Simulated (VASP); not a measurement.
A run of VASP 6.6.1 is set up as follows.

The input INCAR:

```
SYSTEM = SiW3
  PREC = Accurate
  ENCUT = 520
  EDIFF = 1E-6
  ISMEAR = 0
  SIGMA = 0.15
  LREAL = .FALSE.
  LASPH = .TRUE.
  NELM = 60
  ALGO = Fast
  ISIF = 2
  LWAVE = .FALSE.
  LCHARG = .FALSE.
  GGA = PS
  NBANDS = 31
```

File KPOINTS:

```
regular mesh
0
G
  14 14 14
  0 0 0
```

Contents of POSCAR:

```
SiW3
1.0
   -2.5771952861      2.5771952861      2.5771952861
    2.5771952861     -2.5771952861      2.5771952861
    2.5771952861      2.5771952861     -2.5771952861
Si W
1 3
Direct
    0.0194009357      0.0194009357      0.0000000000
    0.5000000000      0.5000000000      0.0000000000
    0.5000000000      0.0000000000      0.5000000000
    0.0000000000      0.5000000000      0.5000000000
```

Potentials or basis: VASP PAW PBE potentials, release 64 (Si, W_sv).

Command:

```sh
$ cat potpaw_PBE.64/Si/POTCAR potpaw_PBE.64/W_sv/POTCAR > POTCAR
$ mpirun -np 1 vasp_std > vasp.out
```

Task: What does it give for the band gap on the k mesh?

Result: Zero (bands 23 and 24 overlap by 1.73 eV).

Task: What does it give for the pressure?

Result: 0.9 GPa.

Forces on the atoms (eV/Å):
```
Si   0.000  0.000 -0.612
W    0.000  0.000  0.944
W    0.000  0.000 -0.166
W    0.000  0.000 -0.166
```

Caveat: the cell differs from its parent crystal (all Si atoms moved -0.100 Å, as atom 1 towards its neighbour atom 2 (W) at 2.577 Å); the PAW data sets were made with another functional, which shifts forces and pressure a little; spin-orbit coupling is left out, which moves the levels of the heavy elements.

The PBEsol single point behind this (4 atoms in its input) took 26 min of wall time on one MPI rank of Intel Xeon 8259CL. The host was shared, so the time is rough.
